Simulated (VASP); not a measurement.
The system is HfN.

```
Hf N
1.0
     3.19047    0.00000    0.00000
     1.59523    2.76302    0.00000
     1.59523    0.92101    2.60500
Hf N
1 1
Direct
  0.00000 0.00000 0.00000
  0.50000 0.50000 0.50000
```

Base run:

```yaml
Program: VASP 6.6.1
Functional: BLYP
Potentials_or_basis: VASP PAW PBE potentials, release 64 (Hf_pv, N)
Cutoff: 600 eV
k_mesh: 11 × 11 × 11
Occupations: fermi-dirac, width 0.1 eV
Spin: no spin polarisation
```

Its results: band gap on the k mesh zero (an odd number of electrons rules out a gap without spin polarisation); pressure 13.8 GPa.

Problem. The run is repeated on the same cell with these changes: functional from BLYP to PBE. What comes out?

Solution. Band gap on the k mesh zero (an odd number of electrons rules out a gap without spin polarisation); pressure 4.2 GPa.

PBE binds more tightly than BLYP, so the same cell stands under less pressure.

Caveats: the cell stands under pressure; spin-orbit coupling is left out, which moves the levels of the heavy elements; an odd number of electrons without spin polarisation forces a metal; a magnetic or distorted state may lie lower; the PAW data sets were made with another functional, which shifts forces and pressure a little (at least some runs).

Wall times with 2 atoms in the input: PBE single point, 14 s; BLYP single point, 46 s. They ran on one MPI rank of Intel Xeon 8481C. Launch command: `mpirun -np 1 vasp_std > vasp.out`. Each time covers all that its run computed. The hosts were shared, so the times are rough.
